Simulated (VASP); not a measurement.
# Ni (Fm-3m) in VASP: single point with PBEsol+D4

Aim: the single point of Ni with PBEsol+D4.

Program: VASP 6.6.1. These are calculated values, not measurements. Logs are shortened: lines on timing, memory, paths and dates and some standing lists are left out, and cuts for length are marked.

### 1 The cell of the first run

Symmetry: Fm-3m, No. 225, cubic system. Conventional cell: a = 3.445 Å, b = 3.445 Å, c = 3.445 Å, α = 90.00°, β = 90.00°, γ = 90.00°. Ni (site symmetry m-3m) has 12 Ni at 2.44 Å within 3.2 Å.

### 2 Single point, PBEsol+D4, collinear spin, ferromagnetic start

INCAR

```
ALGO = Normal
EDIFF = 1E-6
ENCUT = 600
GGA = PS
GGA_COMPAT = False
ISIF = 2
ISMEAR = 0
ISPIN = 2
IVDW = 13
LASPH = True
LCHARG = True
LELF = True
LMAXMIX = 4
LORBIT = 11
LREAL = False
LVHAR = True
LWAVE = False
MAGMOM = 0.81
NBANDS = 15
NELM = 200
PREC = Accurate
SIGMA = 0.1
```

KPOINTS

```
k-points
0
Gamma
  20 20 20
```

POSCAR

```
Ni
1.0
    0.0000000000      1.7223975125      1.7223975125
    1.7223975125      0.0000000000      1.7223975125
    1.7223975125      1.7223975125      0.0000000000
Ni
1
Direct
    0.0000000000      0.0000000000      0.0000000000
```

Potentials or basis: VASP PAW PBE potentials, release 64 (Ni).

On the command line:

```bash
$ cat potpaw_PBE.64/Ni/POTCAR > POTCAR
$ mpirun -np 1 vasp_std > vasp.out
```

OUTCAR:

```text
EDIFF = 1E-6
   ENCUT = 600
   GGA = PS
   ISIF = 2
   ISMEAR = 0
   ISPIN = 2
   IVDW = 13
   LASPH = True
   LORBIT = 11
   LREAL = False
   NELM = 200
   PREC = Accurate

 ion  position               nearest neighbor table
   1  0.000  0.000  0.000-

  LATTYP: Found a face centered cubic cell.
 ALAT       =     3.4447950250

  Lattice vectors:

 A1 = (   0.0000000000,   1.7223975125,   1.7223975125)
 A2 = (   1.7223975125,   0.0000000000,   1.7223975125)
 A3 = (   1.7223975125,   1.7223975125,   0.0000000000)

Analysis of symmetry for initial positions (statically):
=====================================================================
 Subroutine PRICEL returns:
 Original cell was already a primitive cell.

 Routine SETGRP: Setting up the symmetry group for a
 face centered cubic supercell.

 Subroutine GETGRP returns: Found 48 space group operations
 (whereof 48 operations were pure point group operations)
 out of a pool of 48 trial point group operations.

The static configuration has the point symmetry O_h .

Analysis of symmetry for dynamics (positions and initial velocities):
=====================================================================
 Subroutine PRICEL returns:
 Original cell was already a primitive cell.

 Routine SETGRP: Setting up the symmetry group for a
 face centered cubic supercell.

 Subroutine GETGRP returns: Found 48 space group operations
 (whereof 48 operations were pure point group operations)
 out of a pool of 48 trial point group operations.

The dynamic configuration has the point symmetry O_h .

Analysis of structural, dynamic, and magnetic symmetry:
=====================================================================
 Subroutine PRICEL returns:
 Original cell was already a primitive cell.

 Routine SETGRP: Setting up the symmetry group for a
 face centered cubic supercell.

 Subroutine GETGRP returns: Found 48 space group operations
 (whereof 48 operations were pure point group operations)
 out of a pool of 48 trial point group operations.

The overall configuration has the point symmetry O_h .

 Subroutine INISYM returns: Found 48 space group operations
 (whereof 48 operations are pure point group operations),
 and found     1 'primitive' translations

----------------------------------------------------------------------------------------

                                     Primitive cell

  volume of cell :      10.2195

  direct lattice vectors                    reciprocal lattice vectors
     0.000000000  1.722397512  1.722397512    -0.290293034  0.290293034  0.290293034
     1.722397512  0.000000000  1.722397512     0.290293034 -0.290293034  0.290293034
     1.722397512  1.722397512  0.000000000     0.290293034  0.290293034 -0.290293034

  length of vectors
     2.435837922  2.435837922  2.435837922     0.502802284  0.502802284  0.502802284

  position of ions in fractional coordinates (direct lattice)
     0.000000000  0.000000000  0.000000000

  ion indices of the primitive-cell ions
   primitive index   ion index
                 1           1

----------------------------------------------------------------------------------------

 KPOINTS: k-points

Automatic generation of k-mesh.
 Grid dimensions read from file:
 generate k-points for:   20   20   20

 Generating k-lattice:

  Cartesian coordinates                     Fractional coordinates (reciprocal lattice)
    -0.014514652  0.014514652  0.014514652     0.050000000  0.000000000  0.000000000
     0.014514652 -0.014514652  0.014514652     0.000000000  0.050000000  0.000000000
     0.014514652  0.014514652 -0.014514652     0.000000000  0.000000000  0.050000000

  Length of vectors
     0.025140114  0.025140114  0.025140114

  Shift w.r.t. Gamma in fractional coordinates (k-lattice)
     0.000000000  0.000000000  0.000000000

 Subroutine IBZKPT returns following result:
 ===========================================

 Found    256 irreducible k-points:

 Following reciprocal coordinates:
            Coordinates               Weight
  0.000000  0.000000  0.000000      1.000000
  0.050000  0.000000  0.000000      8.000000
  0.100000  0.000000  0.000000      8.000000
  0.150000  0.000000  0.000000      8.000000
  0.200000  0.000000  0.000000      8.000000
  0.250000  0.000000  0.000000      8.000000
[... 16 lines left out ...]
 -0.400000  0.050000  0.000000     24.000000
 -0.350000  0.050000  0.000000     24.000000
 [... further k-points ...]
   k-points           NKPTS =    256   k-points in BZ     NKDIM =    256   number of bands    NBANDS=     15
   number of dos      NEDOS =    301   number of ions     NIONS =      1
   total plane-waves  NPLWV =   8000
   dimension x,y,z NGX =    20 NGY =   20 NGZ =   20
   dimension x,y,z NGXF=    40 NGYF=   40 NGZF=   40
   ions per type =               1
   NGX,Y,Z   is equivalent  to a cutoff of  13.65, 13.65, 13.65 a.u.
   NGXF,Y,Z  is equivalent  to a cutoff of  27.30, 27.30, 27.30 a.u.
 SYSTEM =  unknown system
   PREC   = accura    normal or accurate (medium, high low for compatibility)
   ISTART =      0    job   : 0-new  1-cont  2-samecut
   ICHARG =      2    charge: 1-file 2-atom 10-const
   ISPIN  =      2    spin polarized calculation?
   LNONCOLLINEAR =      F non collinear calculations
   LSORBIT =      F    spin-orbit coupling
   LASPH  =      T    aspherical Exc in radial PAW
   ENCUT  =  600.0 eV  44.10 Ry    6.64 a.u.   4.86  4.86  4.86*2*pi/ulx,y,z
   NELM   =    200;   NELMIN=  2; NELMDL= -5     # of ELM steps
   EDIFF  = 0.1E-05   stopping-criterion for ELM
   LREAL  =      F    real-space projection
   EDIFFG = 0.1E-04   stopping-criterion for IOM
   NSW    =      0    number of steps for IOM
   IBRION =     -1    ionic relax: 0-MD 1-quasi-New 2-CG
   NFREE  =      0    steps in history (QN), initial steepest desc. (CG)
   ISIF   =      2    stress and relaxation
   ISYM   =      2    0-nonsym 1-usesym 2-fastsym
   POTIM  = 0.5000    time-step for ionic-motion
   TEBEG  =    0.0;   TEEND  =   0.0 temperature during run
   PSTRESS=    0.0 pullay stress
   NELECT =      10.0000    total number of electrons
   NUPDOWN=      -1.0000    fix difference up-down
   EMIN   =  10.00;   EMAX   =-10.00  energy-range for DOS
   EFERMI =   0.00;   METHOD = LEGACY
   ISMEAR =     0;   SIGMA  =   0.10  broadening in eV -4-tet -1-fermi 0-gaus
   EFERMI_NEDOS =   21; number of points for ismear=-14 and -15
   IALGO  =     38    algorithm
   IMIX   =      4    mixing-type and parameters
     AMIX     =   0.40;   BMIX     =  1.00
     AMIX_MAG =   1.60;   BMIX_MAG =  1.00
  volume/ion in A,a.u.               =      10.22        68.96
  Fermi-wavevector in a.u.,A,eV,Ry     =   1.625292  3.071357 35.940805  2.641575
  Thomas-Fermi vector in A             =   2.718439
   LORBIT       =     11    0 simple, 1 ext, 2 COOP (PROOUT), +10 PAW based schemes
   GGA     = PS    functional components
   LHFCALC =     F    Hartree Fock is set to
   AEXX    =    0.0000 exact exchange contribution
   IVDW    =    13    specifies the selected vdW correction
   LEPSILON=     F    determine dielectric tensor
   LRPA    =     F    only Hartree local field effects (RPA)
 spin polarized calculation
 Gauss-broadening in eV      SIGMA  =   0.10
  energy-cutoff  :      600.00
  volume of cell :       10.22
 maximum number of plane-waves:       360
   NGX =  9   NGY =  9   NGZ =  9

 number of electron      10.0000000 magnetization       0.8100000

 number of electron       9.9999992 magnetization       0.6202933

 Free energy of the ion-electron system (eV)
  ---------------------------------------------------
  ext. energy  EPLUGINS =         0.00000000
  ---------------------------------------------------
  free energy    TOTEN  =        -6.13791430 eV

  energy without entropy =       -6.12960528  energy(sigma->0) =       -6.13375979

 E-fermi :  10.1016     XC(G=0): -13.8114

 val. band max:       10.0998629150   @ k =  -0.4000   0.2500   0.0000
 cond. band min:      10.1019613739   @ k =   0.4000   0.0000   0.0000
 fundamental gap:      0.0020984589
 Fermi energy:        10.1016473330

 spin component 1

 k-point     1 :       0.0000    0.0000    0.0000
  band No.  band energies     occupation
      1       0.5954      1.00000
      2       7.5092      1.00000
      3       7.5092      1.00000
      4       7.5092      1.00000
      5       8.7870      1.00000
      6       8.7870      1.00000
      7      34.3281      0.00000
      8      38.6614      0.00000
      9      38.6614      0.00000
     10      38.6614      0.00000
     11      41.8044      0.00000
     12      41.8044      0.00000
     13      41.8044      0.00000
     14      44.6709      0.00000
     15      51.6688      0.00000
[... 397 lines left out ...]
 k-point    24 :      -0.3500    0.0500    0.0000
  band No.  band energies     occupation
      1       4.5512      1.00000
      2       7.5900      1.00000
      3       7.6500      1.00000
      4       7.7467      1.00000
      5       9.1649      1.00000
      6       9.5412      1.00000
      7      19.7247      0.00000
      8      32.4362      0.00000
      9      35.0016      0.00000
     10      37.1386      0.00000
     11      39.0014      0.00000
     12      40.9201      0.00000
     13      45.4436      0.00000
     14      52.3620      0.00000
     15      53.5797      0.00000

 [... further k-points ...]

 spin component 2

 k-point     1 :       0.0000    0.0000    0.0000
  band No.  band energies     occupation
      1       0.5884      1.00000
      2       8.2249      1.00000
      3       8.2249      1.00000
      4       8.2249      1.00000
      5       9.3943      1.00000
      6       9.3943      1.00000
      7      34.2244      0.00000
      8      38.6598      0.00000
      9      38.6598      0.00000
     10      38.6598      0.00000
     11      41.9308      0.00000
     12      41.9308      0.00000
     13      41.9308      0.00000
     14      44.5860      0.00000
     15      51.8785      0.00000
[... 397 lines left out ...]
 k-point    24 :      -0.3500    0.0500    0.0000
  band No.  band energies     occupation
      1       4.7777      1.00000
      2       8.0952      1.00000
      3       8.2240      1.00000
      4       8.2757      1.00000
      5       9.8813      0.99908
      6      10.2265      0.03878
      7      19.9864      0.00000
      8      32.4246      0.00000
      9      35.0404      0.00000
     10      37.2511      0.00000
     11      39.0669      0.00000
     12      40.9716      0.00000
     13      45.5393      0.00000
     14      52.4572      0.00000
     15      54.0667      0.00000

 [... further k-points ...]

------------------------ aborting loop because EDIFF is reached ----------------------------------------

  DFT-D4 for vdW energy calculation

  Edisp (eV):   -0.27720

  FORCE on cell =-STRESS in cart. coord.  units (eV):
  Direction    XX          YY          ZZ          XY          YZ          ZX
  --------------------------------------------------------------------------------------
  -------------------------------------------------------------------------------------
  Total      -0.02174    -0.02174    -0.02174     0.00000     0.00000    -0.00000
  in kB      -3.40905    -3.40905    -3.40905     0.00000     0.00000    -0.00000
  external pressure =       -3.41 kB  Pullay stress =        0.00 kB

 VOLUME and BASIS-vectors are now :
 -----------------------------------------------------------------------------
  energy-cutoff  :      600.00
  volume of cell :       10.22
      direct lattice vectors                 reciprocal lattice vectors
     0.000000000  1.722397512  1.722397512    -0.290293034  0.290293034  0.290293034
     1.722397512  0.000000000  1.722397512     0.290293034 -0.290293034  0.290293034
     1.722397512  1.722397512  0.000000000     0.290293034  0.290293034 -0.290293034

 POSITION                                       TOTAL-FORCE (eV/Angst)
 -----------------------------------------------------------------------------------
      0.00000      0.00000      0.00000        -0.000000      0.000000      0.000000
 -----------------------------------------------------------------------------------
    total drift:                                0.000000      0.000000      0.000000

  FREE ENERGIE OF THE ION-ELECTRON SYSTEM (eV)
  ---------------------------------------------------
  free  energy   TOTEN  =        -6.4151148214 eV

  energy  without entropy=       -6.4068058084  energy(sigma->0) =       -6.41096031

 total charge

# of ion       s       p       d       tot
------------------------------------------
    1        0.529   0.562   8.342   9.433

 magnetization (x)

# of ion       s       p       d       tot
------------------------------------------
    1       -0.006  -0.024   0.655   0.625
```

Run time: 83 s. Hardware: 1 thread of Intel Xeon 8481C, shared host; peak memory 0.19 GiB.

What came out:

```yaml
Free_energy: -6.4151 eV
Pressure: -0.3 GPa
Net_moment: 0.62 μB per cell
Site_moments: Ni +0.62 μB
Valence_electrons_inside_the_program's_atomic_spheres: Ni 9.43
Dispersion_energy_per_atom: -0.277 eV
```

Caveat: the PAW data sets were made with another functional, which shifts forces and pressure a little.
